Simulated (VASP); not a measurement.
The system is PbS2.

```
CELL_PARAMETERS angstrom
0.00000 3.36521 3.36521
3.36521 0.00000 3.36521
3.36521 3.36521 0.00000
ATOMIC_POSITIONS crystal
Pb 0.00000 0.00000 0.00000
S 0.25000 0.25000 0.25000
S 0.75000 0.75000 0.75000
```

Base run:

| Property | Result |
| --- | --- |
| Program | VASP 6.6.1 |
| Functional | r2SCAN |
| Potentials or basis | VASP PAW PBE potentials, release 64 (Pb_d, S) |
| Cutoff | 550 eV |
| k mesh | 6 × 6 × 6 |
| Occupations | fermi-dirac, width 0.02 eV |
| Spin | no spin polarisation |

Its results: band gap on the k mesh zero (bands 13 and 14 overlap by 1.32 eV); pressure 0.1 GPa.

The run is repeated on the same cell with these changes: functional from r2SCAN to PBE; cutoff from 550 eV to 500 eV. What comes out?

Band gap on the k mesh zero (bands 13 and 14 overlap by 1.29 eV); pressure 1.3 GPa.

Caveats: the structure was generated, so it needn't be the stable form of PbS2; spin-orbit coupling is left out, which moves the levels of the heavy elements; the PAW data sets were made with another functional, which shifts forces and pressure a little (at least some runs).

Wall times with 3 atoms in the input: PBE single point, 22 s on one MPI rank of Intel Xeon 8481C; r2SCAN single point, 2 min on one MPI rank of Intel Xeon (Emerald Rapids). Launch command: `mpirun -np 1 vasp_std > vasp.out`. The times give a sense of scale, and aren't a controlled comparison. The hosts were shared with other jobs.
